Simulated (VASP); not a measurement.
# ScAl3N4 (Cm) in VASP: a series of runs

Runs on ScAl3N4. Level: PBE. Tasks: relaxation of cell and atoms, single point.

All numbers are computed with VASP 6.6.1; they aren't measurements. Logs are shortened: lines on timing, memory, paths and dates and some standing lists are left out, and cuts for length are marked.

### 1 The cell of the first run

The structure is monoclinic, space group Cm (No. 8). The conventional cell has a = 11.559 Å, b = 3.221 Å, c = 5.580 Å, α = 90.00°, β = 118.86°, γ = 90.00°. Sc (site symmetry m) has 4 N at 1.93 to 1.95 Å within 2.6 Å. Within 2.6 Å of Al (site symmetry m) lie 4 N at 1.93 to 1.95 Å. Al (site symmetry m) has 4 N at 1.93 to 1.95 Å within 2.6 Å. Al (site symmetry m) has 4 N at 1.93 to 1.95 Å within 2.6 Å. Within 2.6 Å of N (site symmetry m) lie 1 Sc at 1.93 Å and 3 Al at 1.95 Å. Within 2.6 Å of N (site symmetry m) lie 4 Al at 1.93 to 1.95 Å. Within 2.6 Å of N (site symmetry m) lie 2 Al at 1.93 to 1.95 Å and 2 Sc at 1.95 Å. N (site symmetry m) has 3 Al at 1.93 to 1.95 Å and 1 Sc at 1.95 Å within 2.6 Å.

### 2 Relaxation of cell and atoms, PBE

Input file INCAR:

```
SYSTEM = ScAl3N4
  ALGO = Normal
  EDIFF = 1E-7
  EDIFFG = -0.05
  ENCUT = 600
  GGA = PE
  IBRION = 2
  ISIF = 3
  ISMEAR = 0
  LASPH = .True.
  LCHARG = .False.
  LREAL = .False.
  LWAVE = .False.
  NELM = 80
  NSW = 100
  PREC = Accurate
  SIGMA = 0.1
```

Input file KPOINTS:

```
k-points
0
Gamma
  6 6 6
  0 0 0
```

Input file POSCAR:

```
ScAl3N4
1.0
   -3.2215000000      0.0000000000      0.0000000000
    0.0000000000      5.5798016766      0.0000000000
    1.6107500000     -2.7899008383     -5.0615000000
Sc Al N
1 3 4
Direct
    0.0000000000      0.3333333300      0.0000000000
    0.5000000000      0.8333333300      0.0000000000
    0.7500000000      0.4166666700      0.5000000000
    0.2500000000      0.9166666700      0.5000000000
    0.8090000000      0.1423333300      0.6180000000
    0.3090000000      0.6423333300      0.6180000000
    0.5590000000      0.2256666700      0.1180000000
    0.0590000000      0.7256666700      0.1180000000
```

Potentials or basis: VASP PAW PBE potentials, release 64 (Sc_sv, Al, N).

Command:

```console
cat potpaw_PBE.64/Sc_sv/POTCAR potpaw_PBE.64/Al/POTCAR potpaw_PBE.64/N/POTCAR > POTCAR
mpirun -np 1 vasp_std > vasp.out
```

OUTCAR:

```text
SYSTEM = ScAl3N4
   EDIFF = 1E-7
   EDIFFG = -0.05
   ENCUT = 600
   GGA = PE
   IBRION = 2
   ISIF = 3
   ISMEAR = 0
   LASPH = .True.
   LREAL = .False.
   NELM = 80
   NSW = 100
   PREC = Accurate

 ion  position               nearest neighbor table
   1  0.000  0.333  0.000-   5 1.93   7 1.95   7 1.95   8 1.95   3 3.14   3 3.14   4 3.14   4 3.14
                             4 3.14   3 3.14   2 3.22   2 3.22   2 3.22   2 3.22
   2  0.500  0.833  0.000-   6 1.93   8 1.95   8 1.95   7 1.95   4 3.14   4 3.14   3 3.14   3 3.14
                             4 3.14   3 3.14   1 3.22   1 3.22   1 3.22   1 3.22
   3  0.750  0.417  0.500-   7 1.93   6 1.95   6 1.95   5 1.95   2 3.14   2 3.14   1 3.14   1 3.14
                             2 3.14   1 3.14   4 3.22   4 3.22   4 3.22   4 3.22
   4  0.250  0.917  0.500-   8 1.93   5 1.95   5 1.95   6 1.95   1 3.14   1 3.14   2 3.14   2 3.14
                             1 3.14   2 3.14   3 3.22   3 3.22   3 3.22   3 3.22
   5  0.809  0.142  0.618-   1 1.93   4 1.95   4 1.95   3 1.95
   6  0.309  0.642  0.618-   2 1.93   3 1.95   3 1.95   4 1.95
   7  0.559  0.226  0.118-   3 1.93   1 1.95   1 1.95   2 1.95
   8  0.059  0.726  0.118-   4 1.93   2 1.95   2 1.95   1 1.95

  LATTYP: Found a body centered orthorhombic cell.
 ALAT       =     3.2215000000
 B/A-ratio  =     1.7320508076
 C/A-ratio  =     3.1423250039

  Lattice vectors:

 A1 = (  -1.6107500000,   2.7899008383,   5.0615000000)
 A2 = (   1.6107500000,  -2.7899008383,   5.0615000000)
 A3 = (   1.6107500000,   2.7899008383,  -5.0615000000)

Analysis of symmetry for initial positions (statically):
=====================================================================
 Subroutine PRICEL returns:
 Original cell was already a primitive cell.

 Routine SETGRP: Setting up the symmetry group for a
 body centered orthorhombic supercell.

 Subroutine GETGRP returns: Found  2 space group operations
 (whereof  2 operations were pure point group operations)
 out of a pool of  8 trial point group operations.

The static configuration has the point symmetry C_1h.

Analysis of symmetry for dynamics (positions and initial velocities):
=====================================================================
 Subroutine PRICEL returns:
 Original cell was already a primitive cell.

 Routine SETGRP: Setting up the symmetry group for a
 body centered orthorhombic supercell.

 Subroutine GETGRP returns: Found  2 space group operations
 (whereof  2 operations were pure point group operations)
 out of a pool of  8 trial point group operations.

The dynamic configuration has the point symmetry C_1h.

 Subroutine INISYM returns: Found  2 space group operations
 (whereof  2 operations are pure point group operations),
 and found     1 'primitive' translations

----------------------------------------------------------------------------------------

                                     Primitive cell

  volume of cell :      90.9821

  direct lattice vectors                    reciprocal lattice vectors
    -3.221500000  0.000000000  0.000000000    -0.310414403  0.000000000 -0.098784945
     0.000000000  5.579801677  0.000000000     0.000000000  0.179217839 -0.098784945
     1.610750000 -2.789900838 -5.061500000     0.000000000  0.000000000 -0.197569890

  length of vectors
     3.221500000  5.579801677  5.999737036     0.325753844  0.204639926  0.197569890

  position of ions in fractional coordinates (direct lattice)
     0.000000000  0.333333330  0.000000000
     0.500000000  0.833333330  0.000000000
     0.750000000  0.416666670  0.500000000
     0.250000000  0.916666670  0.500000000
     0.809000000  0.142333330  0.618000000
     0.309000000  0.642333330  0.618000000
     0.559000000  0.225666670  0.118000000
     0.059000000  0.725666670  0.118000000

  ion indices of the primitive-cell ions
   primitive index   ion index
                 1           1
                 2           2
                 3           3
                 4           4
                 5           5
                 6           6
                 7           7
                 8           8

----------------------------------------------------------------------------------------

 KPOINTS: k-points

Automatic generation of k-mesh.
 Grid dimensions read from file:
 generate k-points for:    6    6    6

 Generating k-lattice:

  Cartesian coordinates                     Fractional coordinates (reciprocal lattice)
    -0.051735734  0.000000000 -0.016464158     0.166666667  0.000000000 -0.000000000
     0.000000000  0.029869640 -0.016464158     0.000000000  0.166666667 -0.000000000
     0.000000000  0.000000000 -0.032928315     0.000000000  0.000000000  0.166666667

  Length of vectors
     0.054292307  0.034106654  0.032928315

  Shift w.r.t. Gamma in fractional coordinates (k-lattice)
     0.000000000  0.000000000  0.000000000

 Subroutine IBZKPT returns following result:
 ===========================================

 Found     68 irreducible k-points:

 Following reciprocal coordinates:
            Coordinates               Weight
  0.000000  0.000000  0.000000      1.000000
  0.166667  0.000000  0.000000      4.000000
  0.333333  0.000000  0.000000      4.000000
  0.500000  0.000000  0.000000      2.000000
  0.000000  0.166667  0.000000      2.000000
  0.000000  0.166667 -0.166667      2.000000
[... 16 lines left out ...]
  0.500000  0.333333 -0.333333      4.000000
 -0.333333  0.333333  0.000000      4.000000
 [... further k-points ...]
   k-points           NKPTS =     68   k-points in BZ     NKDIM =     68   number of bands    NBANDS=     25
   number of dos      NEDOS =    301   number of ions     NIONS =      8
   total plane-waves  NPLWV =  64512
   dimension x,y,z NGX =    28 NGY =   48 NGZ =   48
   dimension x,y,z NGXF=    56 NGYF=   96 NGZF=   96
   ions per type =               1   3   4
   NGX,Y,Z   is equivalent  to a cutoff of  14.45, 14.30, 13.30 a.u.
   NGXF,Y,Z  is equivalent  to a cutoff of  28.90, 28.60, 26.60 a.u.
 SYSTEM =  ScAl3N4
   PREC   = accura    normal or accurate (medium, high low for compatibility)
   ISTART =      0    job   : 0-new  1-cont  2-samecut
   ICHARG =      2    charge: 1-file 2-atom 10-const
   ISPIN  =      1    spin polarized calculation?
   LNONCOLLINEAR =      F non collinear calculations
   LSORBIT =      F    spin-orbit coupling
   LASPH  =      T    aspherical Exc in radial PAW
   ENCUT  =  600.0 eV  44.10 Ry    6.64 a.u.   6.43 11.14 11.98*2*pi/ulx,y,z
   NELM   =     80;   NELMIN=  2; NELMDL= -5     # of ELM steps
   EDIFF  = 0.1E-06   stopping-criterion for ELM
   LREAL  =      F    real-space projection
   EDIFFG = -.5E-01   stopping-criterion for IOM
   NSW    =    100    number of steps for IOM
   IBRION =      2    ionic relax: 0-MD 1-quasi-New 2-CG
   NFREE  =      1    steps in history (QN), initial steepest desc. (CG)
   ISIF   =      3    stress and relaxation
   ISYM   =      2    0-nonsym 1-usesym 2-fastsym
   POTIM  = 0.5000    time-step for ionic-motion
   TEBEG  =    0.0;   TEEND  =   0.0 temperature during run
   PSTRESS=    0.0 pullay stress
   NELECT =      40.0000    total number of electrons
   NUPDOWN=      -1.0000    fix difference up-down
   EMIN   =  10.00;   EMAX   =-10.00  energy-range for DOS
   EFERMI =   0.00;   METHOD = LEGACY
   ISMEAR =     0;   SIGMA  =   0.10  broadening in eV -4-tet -1-fermi 0-gaus
   EFERMI_NEDOS =   21; number of points for ismear=-14 and -15
   IALGO  =     38    algorithm
   IMIX   =      4    mixing-type and parameters
     AMIX     =   0.40;   BMIX     =  1.00
     AMIX_MAG =   1.60;   BMIX_MAG =  1.00
  volume/ion in A,a.u.               =      11.37        76.75
  Fermi-wavevector in a.u.,A,eV,Ry     =   1.244828  2.352384 21.083553  1.549597
  Thomas-Fermi vector in A             =   2.379078
   LORBIT       =      0    0 simple, 1 ext, 2 COOP (PROOUT), +10 PAW based schemes
   GGA     = PE    functional components
   LHFCALC =     F    Hartree Fock is set to
   AEXX    =    0.0000 exact exchange contribution
   IVDW    =     0    specifies the selected vdW correction
   LEPSILON=     F    determine dielectric tensor
   LRPA    =     F    only Hartree local field effects (RPA)
 conjugate gradient relaxation of ions
 non-spin polarized calculation
 Gauss-broadening in eV      SIGMA  =   0.10
  energy-cutoff  :      600.00
  volume of cell :       90.98
 maximum number of plane-waves:      3066
 NGX is ok and might be reduce to    28

--------------------------------------- Ionic step        1  -------------------------------------------

 number of electron      40.0000001 magnetization

 Free energy of the ion-electron system (eV)
  ---------------------------------------------------
  ext. energy  EPLUGINS =         0.00000000
  ---------------------------------------------------
  free energy    TOTEN  =       -61.34380446 eV

  energy without entropy =      -61.34380446  energy(sigma->0) =      -61.34380446

------------------------ aborting loop because EDIFF is reached ----------------------------------------

  FORCE on cell =-STRESS in cart. coord.  units (eV):
  Direction    XX          YY          ZZ          XY          YZ          ZX
  --------------------------------------------------------------------------------------
  -------------------------------------------------------------------------------------
  Total        2.4753266      2.7676409      4.5664097      0.0000000     -0.0530923      0.0000000
  in kB       43.5900083     48.7376049     80.4135655      0.0000000     -0.9349452      0.0000000
  external PRESSURE =      57.5803929 kB  Pullay stress =       0.0000000 kB
[... 107 lines left out ...]
  FREE ENERGIE OF THE ION-ELECTRON SYSTEM (eV)
  ---------------------------------------------------
  free  energy   TOTEN  =       -61.8885346995 eV

  energy  without entropy=      -61.8885346995  energy(sigma->0) =      -61.88853470

[... ionic steps 4 to 7 ...]

--------------------------------------- Ionic step        8  -------------------------------------------

 number of electron      40.0000001 magnetization

------------------------ aborting loop because EDIFF is reached ----------------------------------------
[... 79 lines left out ...]
--------------------------------------- Ionic step       10  -------------------------------------------

 number of electron      40.0000002 magnetization

 Free energy of the ion-electron system (eV)
  ---------------------------------------------------
  ext. energy  EPLUGINS =         0.00000000
  ---------------------------------------------------
  free energy    TOTEN  =       -61.93924220 eV

  energy without entropy =      -61.93924220  energy(sigma->0) =      -61.93924220

 E-fermi :   5.4786     XC(G=0): -10.7278

 val. band max:        4.8776833084   @ k =   0.5000   0.5000   0.1667
 cond. band min:       8.4896423880   @ k =   0.0000   0.0000   0.0000
 fundamental gap:      3.6119590797
 Fermi energy:         5.4785972201

 k-point     1 :       0.0000    0.0000    0.0000
  band No.  band energies     occupation
      1     -41.7843      2.00000
      2     -20.5880      2.00000
      3     -20.5757      2.00000
      4     -20.4173      2.00000
      5      -9.3704      2.00000
      6      -7.6079      2.00000
[... 661 lines left out ...]
     24      10.4067      0.00000
     25      11.2184      0.00000

 [... further k-points ...]
[... 5 lines left out ...]
  --------------------------------------------------------------------------------------
  -------------------------------------------------------------------------------------
  Total        0.1099985      0.0071682      0.0373739      0.0000000      0.0334926      0.0000000
  in kB        1.9040762      0.1240822      0.6469432      0.0000000      0.5797568      0.0000000
  external PRESSURE =       0.8917005 kB  Pullay stress =       0.0000000 kB
[... 23 lines left out ...]
  FREE ENERGIE OF THE ION-ELECTRON SYSTEM (eV)
  ---------------------------------------------------
  free  energy   TOTEN  =       -61.9392421995 eV

  energy  without entropy=      -61.9392421995  energy(sigma->0) =      -61.93924220

 reached required accuracy - stopping structural energy minimisation
```

Run time: 18 min. Hardware: 1 thread of Intel Xeon Platinum 8488C (Sapphire Rapids), shared host; peak memory 0.37 GiB.

What came out:

| Item | Value |
| --- | --- |
| Free energy | -61.9392 eV |
| Relaxed volume | 11.57 Å³/atom |
| Relaxed cell | a = 3.222 Å, b = 5.628 Å, c = 6.046 Å, α = 117.70°, β = 105.45°, γ = 90.00° |
| Space group after relaxing (to 0.1 Å) | Cm (No. 8) |
| Energy gained by relaxing | 74.4 meV/atom |
| Ionic steps | 10 |
| Pressure after relaxing | 0.1 GPa |
| Largest force after relaxing | 0.048 eV/Å |
| Band gap on the k mesh | 3.61 eV (least direct gap 3.73 eV) |

Forces on the atoms (eV/Å):
```
Sc   0.000 -0.006 -0.017
Al   0.000 -0.046  0.014
Al   0.000  0.014 -0.030
Al   0.000  0.019 -0.008
N    0.000  0.001 -0.002
N    0.000  0.004  0.022
N    0.000 -0.001  0.011
N    0.000  0.016  0.010
```

Step by step:
```tsv
step	energy change (eV)	largest force (eV/Å)	pressure (GPa)	volume (Å³)
1	0.0000	3.3306	5.76	90.98
2	-0.4014	1.3084	-6.51	96.47
3	-0.5447	0.5580	-3.14	94.46
4	-0.5763	0.2731	1.47	91.89
5	-0.5810	0.2302	0.19	92.56
6	-0.5874	0.1520	0.19	92.55
7	-0.5894	0.2435	0.20	92.54
8	-0.5936	0.1150	-0.08	92.67
9	-0.5947	0.0780	-0.31	92.78
10	-0.5954	0.0482	0.09	92.56
```

Final structure:
```
CELL_PARAMETERS angstrom
-3.22165 0.00000 0.00000
0.00000 5.62780 -0.00201
1.61083 -2.81207 -5.10400
ATOMIC_POSITIONS crystal
Sc 0.00406 0.33478 0.00813
Al 0.50060 0.83777 0.00120
Al 0.75315 0.41640 0.50630
Al 0.24544 0.91529 0.49089
N 0.79958 0.12982 0.59916
N 0.30715 0.64361 0.61429
N 0.56825 0.21470 0.13651
N 0.05776 0.74363 0.11552
```

Caveat: the relaxation stopped at a loose force limit of 0.05 eV/Å, so its end isn't a converged minimum.

### 3 Single point, PBE

Input file INCAR:

```
SYSTEM = ScAl3N4
PREC = Accurate
ENCUT = 520
EDIFF = 1E-6
ISMEAR = 0
SIGMA = 0.1
LREAL = .FALSE.
LASPH = .TRUE.
NELM = 100
ALGO = Normal
ISIF = 2
LWAVE = .FALSE.
LCHARG = .FALSE.
GGA = PE
NBANDS = 30
```

Input file KPOINTS:

```
regular mesh
0
G
  6 6 6
  0 0 0
```

POSCAR is that of step 2.

Potentials or basis: VASP PAW PBE potentials, release 64 (Sc_sv, Al, N).

Command:

```console
cat potpaw_PBE.64/Sc_sv/POTCAR potpaw_PBE.64/Al/POTCAR potpaw_PBE.64/N/POTCAR > POTCAR
mpirun -np 1 vasp_std > vasp.out
```

Run time: 1.7 min. Hardware: 1 thread of Intel Xeon 8481C, shared host; peak memory 0.32 GiB.

The run converged. Its results:

```yaml
Free_energy: -61.3378 eV
Pressure: 5.9 GPa
Largest_force: 3.331 eV/Å
Band_gap_on_the_k_mesh: 3.73 eV (least direct gap 3.98 eV)
```

Forces in eV/Å, atoms in the order of the input:
```
Sc   0.000 -0.313 -1.008
Al   0.000  0.238 -0.534
Al   0.000 -0.179  0.156
Al   0.000  0.195  0.176
N    0.000 -0.030  3.319
N    0.000  0.027  0.191
N    0.000 -2.915 -1.612
N    0.000  2.976 -0.687
```

Stress tensor (GPa, compression positive):
```
 4.45  0.00  0.00
 0.00  4.97 -0.09
 0.00 -0.09  8.14
```

Levels at points of the mesh, in eV from the valence-band top:
```tsv
k point	band 16	band 17	band 18	band 19	band 20	band 21	band 22	band 23	band 24	band 25
(0.00, 0.00, 0.00)	-0.63	-0.54	-0.45	-0.31	-0.26	3.73	4.88	5.15	5.67	6.27
(0.50, 0.00, 0.00)	-1.66	-1.15	-0.91	-0.32	-0.18	4.87	5.24	5.73	6.32	6.71
(0.00, 0.50, 0.00)	-1.05	-0.72	-0.66	-0.34	-0.18	5.09	5.82	5.94	6.45	6.72
(0.00, 0.50, 0.50)	-1.07	-1.01	-0.81	-0.03	0.00	5.21	5.62	6.25	6.33	6.54
(0.50, 0.50, 0.00)	-1.46	-1.41	-0.82	-0.25	-0.01	4.67	5.03	5.16	5.44	6.24
(0.00, 0.00, 0.50)	-0.95	-0.73	-0.66	-0.40	-0.26	4.89	5.13	5.65	6.23	6.48
```

Caveat: the cell stands under pressure; forces of over 1 eV/Å act on the atoms, so gaps and moduli don't describe the material at rest. A k mesh can miss the band edges.

### 4 Single point, PBE

This run uses another cell than the first one, of 11.57 Å³/atom.

Edit INCAR of step 3 so:

```diff
@@ -8,3 +8,3 @@
 LASPH = .TRUE.
-NELM = 100
+NELM = 60
 ALGO = Normal
```

KPOINTS is that of step 3.

Input file POSCAR:

```
ScAl3N4
1.0
   -3.2266290468      0.0000000000      0.0000000000
    0.0000000000      5.6297354043      0.0002492395
    1.6133145234     -2.8150937901     -5.0941100070
Sc Al N
1 3 4
Direct
    0.0048335613      0.3350692546      0.0096671226
    0.5003292792      0.8367787380      0.0006585584
    0.7533407436      0.4167431221      0.5066814872
    0.2456675251      0.9163638912      0.4913350503
    0.8000395568      0.1306179499      0.6000791137
    0.3064911552      0.6432953640      0.6129823105
    0.5678856316      0.2140788979      0.1357712632
    0.0574125470      0.7430527824      0.1148250941
```

Command:

```console
cat potpaw_PBE.64/Sc_sv/POTCAR potpaw_PBE.64/Al/POTCAR potpaw_PBE.64/N/POTCAR > POTCAR
mpirun -np 1 vasp_std > vasp.out
```

Wall time 1.7 min (1 thread of Intel Xeon 8481C, shared host); peak memory 0.32 GiB.

The run converged. Its results:

```
Free energy            : -61.9352 eV
Pressure               : 0.2 GPa
Largest force          : 0.076 eV/Å
Band gap on the k mesh : 3.59 eV (least direct gap 3.70 eV)
```

Forces on the atoms (eV/Å):
```
Sc   0.000 -0.001  0.007
Al   0.000  0.009  0.004
Al   0.000 -0.001  0.001
Al   0.000  0.004 -0.002
N    0.000 -0.002  0.051
N    0.000 -0.003 -0.009
N    0.000 -0.068 -0.035
N    0.000  0.062 -0.017
```

Stress tensor (GPa, compression positive):
```
0.05 0.00 0.00
0.00 0.14 0.01
0.00 0.01 0.27
```

Levels at points of the mesh, in eV from the valence-band top:
```tsv
k point	band 18	band 19	band 20	band 21	band 22	band 23
(0.00, 0.00, 0.00)	-0.47	-0.38	-0.11	3.59	4.49	4.85
(0.50, 0.00, 0.00)	-0.87	-0.35	-0.20	4.38	4.69	5.06
(0.00, 0.50, 0.00)	-0.63	-0.33	-0.24	4.56	5.41	5.61
(0.50, 0.50, 0.00)	-0.91	-0.24	-0.01	4.24	4.46	4.93
(0.00, 0.00, 0.50)	-0.66	-0.43	-0.34	4.39	4.65	5.45
(0.00, 0.50, 0.50)	-0.86	-0.12	-0.02	4.70	5.14	5.54
```

A k mesh can miss the band edges.

(Continued in part 2 of 2.)
